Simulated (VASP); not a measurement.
# Be3SnCl2 (P6/mmm) in VASP: single point with PBE

Aim: the single point of Be3SnCl2 with PBE.

Everything below comes from runs of VASP 6.6.1. Logs are shortened: lines on timing, memory, paths and dates and some standing lists are left out, and cuts for length are marked.

## (1) The cell of the first run

It takes space group P6/mmm (No. 191, hexagonal). The conventional cell has a = 4.943 Å, b = 4.943 Å, c = 5.588 Å, α = 90.00°, β = 90.00°, γ = 120.00°. Within 3.3 Å of Be (site symmetry mmm) lie 4 Be at 2.47 Å and 4 Cl at 3.14 Å. Sn (site symmetry 6/mmm) has 6 Cl at 2.85 Å and 12 Be at 3.73 Å within 3.8 Å. Within 3.8 Å of Cl (site symmetry -6m2) lie 3 Sn at 2.85 Å and 3 Cl at 2.85 Å and 6 Be at 3.14 Å.

## (2) Single point, PBE

Contents of INCAR:

```
PREC = Accurate
ENCUT = 600
EDIFF = 1E-6
ISMEAR = 0
SIGMA = 0.1
LREAL = False
LASPH = True
NELM = 120
ALGO = Normal
ISIF = 2
LWAVE = False
LCHARG = True
GGA = PE
LELF = True
LVHAR = True
NBANDS = 26
GGA_COMPAT = False
```

Contents of KPOINTS:

```
Automatic mesh
0
Gamma
  12 12 8
```

Contents of POSCAR:

```
Be3SnCl2
1.0
    4.9434886592      0.0000000000      0.0000000000
   -2.4717443296      4.2811867622      0.0000000000
    0.0000000000      0.0000000000      5.5880111631
Be Sn Cl
3 1 2
Direct
    0.0000000000      0.5000000000      0.5000000000
    0.5000000000      0.5000000000      0.5000000000
    0.5000000000      0.0000000000      0.5000000000
    0.0000000000      0.0000000000      0.0000000000
    0.6666666667      0.3333333333      0.0000000000
    0.3333333333      0.6666666667      0.0000000000
```

Potentials or basis: VASP PAW PBE potentials, release 64 (Be, Sn_d, Cl).

Launch:

```sh
cat potpaw_PBE.64/Be/POTCAR potpaw_PBE.64/Sn_d/POTCAR potpaw_PBE.64/Cl/POTCAR > POTCAR
mpirun -np 1 vasp_std > vasp.out
```

OUTCAR:

```text
PREC = Accurate
   ENCUT = 600
   EDIFF = 1E-6
   ISMEAR = 0
   LREAL = False
   LASPH = True
   NELM = 120
   ISIF = 2
   GGA = PE

 ion  position               nearest neighbor table
   1  0.000  0.500  0.500-
   2  0.500  0.500  0.500-
   3  0.500  0.000  0.500-
   4  0.000  0.000  0.000-   5 2.85   6 2.85   5 2.85   6 2.85   5 2.85   6 2.85
   5  0.667  0.333  0.000-   4 2.85   4 2.85   4 2.85
   6  0.333  0.667  0.000-   4 2.85   4 2.85   4 2.85

  LATTYP: Found a hexagonal cell.
 ALAT       =     4.9434886592
 C/A-ratio  =     1.1303780687

  Lattice vectors:

 A1 = (   4.9434886592,   0.0000000000,   0.0000000000)
 A2 = (  -2.4717443296,   4.2811867622,   0.0000000000)
 A3 = (   0.0000000000,   0.0000000000,   5.5880111631)

Analysis of symmetry for initial positions (statically):
=====================================================================
 Subroutine PRICEL returns:
 Original cell was already a primitive cell.

 Routine SETGRP: Setting up the symmetry group for a
 hexagonal supercell.

 Subroutine GETGRP returns: Found 24 space group operations
 (whereof 24 operations were pure point group operations)
 out of a pool of 24 trial point group operations.

The static configuration has the point symmetry D_6h.

Analysis of symmetry for dynamics (positions and initial velocities):
=====================================================================
 Subroutine PRICEL returns:
 Original cell was already a primitive cell.

 Routine SETGRP: Setting up the symmetry group for a
 hexagonal supercell.

 Subroutine GETGRP returns: Found 24 space group operations
 (whereof 24 operations were pure point group operations)
 out of a pool of 24 trial point group operations.

The dynamic configuration has the point symmetry D_6h.

 Subroutine INISYM returns: Found 24 space group operations
 (whereof 24 operations are pure point group operations),
 and found     1 'primitive' translations

----------------------------------------------------------------------------------------

                                     Primitive cell

  volume of cell :     118.2647

  direct lattice vectors                    reciprocal lattice vectors
     4.943488659  0.000000000  0.000000000     0.202286294  0.116790046  0.000000000
    -2.471744330  4.281186762  0.000000000     0.000000000  0.233580093  0.000000000
     0.000000000  0.000000000  5.588011163     0.000000000  0.000000000  0.178954546

  length of vectors
     4.943488659  4.943488659  5.588011163     0.233580093  0.233580093  0.178954546

  position of ions in fractional coordinates (direct lattice)
     0.000000000  0.500000000  0.500000000
     0.500000000  0.500000000  0.500000000
     0.500000000  0.000000000  0.500000000
     0.000000000  0.000000000  0.000000000
     0.666666667  0.333333333  0.000000000
     0.333333333  0.666666667  0.000000000

  ion indices of the primitive-cell ions
   primitive index   ion index
                 1           1
                 2           2
                 3           3
                 4           4
                 5           5
                 6           6

----------------------------------------------------------------------------------------

 KPOINTS: Automatic mesh

Automatic generation of k-mesh.
 Grid dimensions read from file:
 generate k-points for:   12   12    8

 Generating k-lattice:

  Cartesian coordinates                     Fractional coordinates (reciprocal lattice)
     0.016857191  0.009732504  0.000000000     0.083333333  0.000000000  0.000000000
     0.000000000  0.019465008  0.000000000     0.000000000  0.083333333  0.000000000
     0.000000000  0.000000000  0.022369318     0.000000000  0.000000000  0.125000000

  Length of vectors
     0.019465008  0.019465008  0.022369318

  Shift w.r.t. Gamma in fractional coordinates (k-lattice)
     0.000000000  0.000000000  0.000000000

 Subroutine IBZKPT returns following result:
 ===========================================

 Found     95 irreducible k-points:

 Following reciprocal coordinates:
            Coordinates               Weight
  0.000000  0.000000  0.000000      1.000000
  0.083333 -0.000000  0.000000      6.000000
  0.166667 -0.000000  0.000000      6.000000
  0.250000  0.000000  0.000000      6.000000
  0.333333 -0.000000  0.000000      6.000000
  0.416667 -0.000000  0.000000      6.000000
[... 16 lines left out ...]
  0.250000  0.000000  0.125000     12.000000
  0.333333 -0.000000  0.125000     12.000000
 [... further k-points ...]
   k-points           NKPTS =     95   k-points in BZ     NKDIM =     95   number of bands    NBANDS=     26
   number of dos      NEDOS =    301   number of ions     NIONS =      6
   total plane-waves  NPLWV =  76800
   dimension x,y,z NGX =    40 NGY =   40 NGZ =   48
   dimension x,y,z NGXF=    80 NGYF=   80 NGZF=   96
   ions per type =               3   1   2
   NGX,Y,Z   is equivalent  to a cutoff of  13.45, 13.45, 14.28 a.u.
   NGXF,Y,Z  is equivalent  to a cutoff of  26.90, 26.90, 28.56 a.u.
 SYSTEM =  unknown system
   PREC   = accura    normal or accurate (medium, high low for compatibility)
   ISTART =      0    job   : 0-new  1-cont  2-samecut
   ICHARG =      2    charge: 1-file 2-atom 10-const
   ISPIN  =      1    spin polarized calculation?
   LNONCOLLINEAR =      F non collinear calculations
   LSORBIT =      F    spin-orbit coupling
   LASPH  =      T    aspherical Exc in radial PAW
   ENCUT  =  600.0 eV  44.10 Ry    6.64 a.u.   9.87  9.87 11.16*2*pi/ulx,y,z
   NELM   =    120;   NELMIN=  2; NELMDL= -5     # of ELM steps
   EDIFF  = 0.1E-05   stopping-criterion for ELM
   LREAL  =      F    real-space projection
   EDIFFG = 0.1E-04   stopping-criterion for IOM
   NSW    =      0    number of steps for IOM
   IBRION =     -1    ionic relax: 0-MD 1-quasi-New 2-CG
   NFREE  =      0    steps in history (QN), initial steepest desc. (CG)
   ISIF   =      2    stress and relaxation
   ISYM   =      2    0-nonsym 1-usesym 2-fastsym
   POTIM  = 0.5000    time-step for ionic-motion
   TEBEG  =    0.0;   TEEND  =   0.0 temperature during run
   PSTRESS=    0.0 pullay stress
   NELECT =      34.0000    total number of electrons
   NUPDOWN=      -1.0000    fix difference up-down
   EMIN   =  10.00;   EMAX   =-10.00  energy-range for DOS
   EFERMI =   0.00;   METHOD = LEGACY
   ISMEAR =     0;   SIGMA  =   0.10  broadening in eV -4-tet -1-fermi 0-gaus
   EFERMI_NEDOS =   21; number of points for ismear=-14 and -15
   IALGO  =     38    algorithm
   IMIX   =      4    mixing-type and parameters
     AMIX     =   0.40;   BMIX     =  1.00
     AMIX_MAG =   1.60;   BMIX_MAG =  1.00
  volume/ion in A,a.u.               =      19.71       133.01
  Fermi-wavevector in a.u.,A,eV,Ry     =   1.080479  2.041808 15.883902  1.167434
  Thomas-Fermi vector in A             =   2.216471
   LORBIT       =      0    0 simple, 1 ext, 2 COOP (PROOUT), +10 PAW based schemes
   GGA     = PE    functional components
   LHFCALC =     F    Hartree Fock is set to
   AEXX    =    0.0000 exact exchange contribution
   IVDW    =     0    specifies the selected vdW correction
   LEPSILON=     F    determine dielectric tensor
   LRPA    =     F    only Hartree local field effects (RPA)
 non-spin polarized calculation
 Gauss-broadening in eV      SIGMA  =   0.10
  energy-cutoff  :      600.00
  volume of cell :      118.26
 maximum number of plane-waves:      3984
 NGX is ok and might be reduce to    40

 number of electron      33.9999997 magnetization

 Free energy of the ion-electron system (eV)
  ---------------------------------------------------
  ext. energy  EPLUGINS =         0.00000000
  ---------------------------------------------------
  free energy    TOTEN  =       -15.49563149 eV

  energy without entropy =      -15.49072166  energy(sigma->0) =      -15.49317658

 E-fermi :   4.2990     XC(G=0):  -9.1400

 val. band max:        4.2666652192   @ k =   0.5000   0.0000   0.2500
 cond. band min:       4.3035333974   @ k =   0.4167  -0.0000   0.2500
 fundamental gap:      0.0368681782
 Fermi energy:         4.2990215396

 k-point     1 :       0.0000    0.0000    0.0000
  band No.  band energies     occupation
      1     -17.4559      2.00000
      2     -17.4559      2.00000
      3     -17.4381      2.00000
      4     -17.4285      2.00000
      5     -17.4285      2.00000
      6     -12.4396      2.00000
[... 18 lines left out ...]
     25       8.7449      0.00000
     26       8.7449      0.00000

 k-point     2 :       0.0833   -0.0000    0.0000
  band No.  band energies     occupation
      1     -17.4567      2.00000
      2     -17.4555      2.00000
      3     -17.4372      2.00000
      4     -17.4286      2.00000
      5     -17.4286      2.00000
      6     -12.4137      2.00000
[... 18 lines left out ...]
     25       8.5216      0.00000
     26       8.7257      0.00000

 k-point     3 :       0.1667   -0.0000    0.0000
  band No.  band energies     occupation
      1     -17.4587      2.00000
      2     -17.4544      2.00000
      3     -17.4346      2.00000
      4     -17.4289      2.00000
      5     -17.4286      2.00000
      6     -12.3373      2.00000
[... 18 lines left out ...]
     25       8.6301      0.00000
     26       8.6771      0.00000

 k-point     4 :       0.2500    0.0000    0.0000
  band No.  band energies     occupation
      1     -17.4617      2.00000
      2     -17.4529      2.00000
      3     -17.4311      2.00000
      4     -17.4293      2.00000
      5     -17.4287      2.00000
      6     -12.2156      2.00000
[... 18 lines left out ...]
     25       8.6674      0.00000
     26       8.8256      0.00000
[... 496 lines left out ...]
      1     -17.4587      2.00000
      2     -17.4544      2.00000
      3     -17.4346      2.00000
      4     -17.4289      2.00000
      5     -17.4286      2.00000
      6     -12.3358      2.00000
[... 18 lines left out ...]
     25       8.5991      0.00000
     26       8.6948      0.00000

 k-point    23 :       0.2500    0.0000    0.1250
  band No.  band energies     occupation
      1     -17.4617      2.00000
      2     -17.4529      2.00000
      3     -17.4310      2.00000
      4     -17.4293      2.00000
      5     -17.4287      2.00000
      6     -12.2143      2.00000
[... 18 lines left out ...]
     25       8.5606      0.00000
     26       8.9532      0.00000

 k-point    24 :       0.3333   -0.0000    0.1250
  band No.  band energies     occupation
      1     -17.4648      2.00000
      2     -17.4514      2.00000
      3     -17.4296      2.00000
      4     -17.4288      2.00000
      5     -17.4274      2.00000
      6     -12.0602      2.00000
[... 18 lines left out ...]
     25       8.7878      0.00000
     26       9.3617      0.00000

 [... further k-points ...]

------------------------ aborting loop because EDIFF is reached ----------------------------------------

  FORCE on cell =-STRESS in cart. coord.  units (eV):
  Direction    XX          YY          ZZ          XY          YZ          ZX
  --------------------------------------------------------------------------------------
  -------------------------------------------------------------------------------------
  Total        0.0029118      0.0029118      0.0111203      0.0000000      0.0000000     -0.0000000
  in kB        0.0394477      0.0394477      0.1506509      0.0000000      0.0000000     -0.0000000
  external PRESSURE =       0.0765154 kB  Pullay stress =       0.0000000 kB

 VOLUME and BASIS-vectors are now :
 -----------------------------------------------------------------------------
  energy-cutoff  :      600.00
  volume of cell :      118.26
      direct lattice vectors                 reciprocal lattice vectors
     4.943488659  0.000000000  0.000000000     0.202286294  0.116790046  0.000000000
    -2.471744330  4.281186762  0.000000000     0.000000000  0.233580093  0.000000000
     0.000000000  0.000000000  5.588011163     0.000000000  0.000000000  0.178954546

 POSITION                                       TOTAL-FORCE (eV/Angst)
 -----------------------------------------------------------------------------------
     -1.23587      2.14059      2.79401         0.000000     -0.000000      0.000000
      1.23587      2.14059      2.79401         0.000000     -0.000000      0.000000
      2.47174      0.00000      2.79401         0.000000     -0.000000      0.000000
      0.00000      0.00000      0.00000         0.000000     -0.000000      0.000000
      2.47174      1.42706      0.00000        -0.000000      0.000000      0.000000
     -0.00000      2.85412      0.00000        -0.000000     -0.000000     -0.000000
 -----------------------------------------------------------------------------------
    total drift:                                0.000000     -0.000000      0.000000

  FREE ENERGIE OF THE ION-ELECTRON SYSTEM (eV)
  ---------------------------------------------------
  free  energy   TOTEN  =       -15.4956314915 eV

  energy  without entropy=      -15.4907216609  energy(sigma->0) =      -15.49317658
```

Run time: 5.6 min. Hardware: 1 thread of Intel Xeon (Emerald Rapids), shared host; peak memory 0.5 GiB.

What came out:

* Free energy: -15.4956 eV
* Pressure: 0.0 GPa
* Band gap on the k mesh: zero (bands 17 and 18 overlap by 1.25 eV)

Caveat: spin-orbit coupling is left out, which moves the levels of the heavy elements.

The gap in the log of VASP goes by the Fermi energy; the results here count the filled bands.